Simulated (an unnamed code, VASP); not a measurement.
**Two plane-wave programs on Pd**

```
Pd
1.0
     2.77980    0.00000    0.00000
    -1.38990    2.40738    0.00000
     0.00000    0.00000    9.16662
Pd
4
Direct
  0.00000 0.00000 0.00000
  0.00000 0.00000 0.50000
  0.33333 0.66667 0.25000
  0.66667 0.33333 0.75000
```

Alike in both runs: task single point; functional LDA; k mesh 15 × 15 × 4; occupations fermi-dirac, width 0.1 eV; no spin polarisation.

```csv
,VASP,unnamed code
version,VASP 6.6.1,unnamed code
potentials or method,"VASP PAW LDA potentials, release 64 (Pd), cutoff 520 eV","plane waves (420 eV) with PAW, scalar-relativistic"
valence electrons in the cell,40,72
```

|  | VASP | unnamed code | unnamed code less VASP |
| --- | --- | --- | --- |
| pressure (GPa) | -13.8 | -14.0 | -0.23 |
| traceless stress, the component that is largest in VASP (GPa) | -0.06 | -0.02 | +0.035 |

LDA's correlation is that of Perdew and Zunger in VASP and of Perdew and Wang (1992) in the unnamed code. VASP's potentials hold 40 valence electrons a cell and the unnamed code's 72, so a difference there can come from the potentials and not from the codes.

Time and hardware:

|  | VASP | unnamed code |
| --- | --- | --- |
| wall time | not given | 1.9 s |
| run on | 1 core | 2 threads |
| processor | Intel Xeon 6975P-C (Granite Rapids) | Intel Xeon 6975P-C (Granite Rapids) |
| launch command | `mpirun -np 1 vasp_std > vasp.out` | not recorded |

Each run was timed once on a shared host, so it is rough. A time includes anything else that the run computed. The unnamed code was a development build.
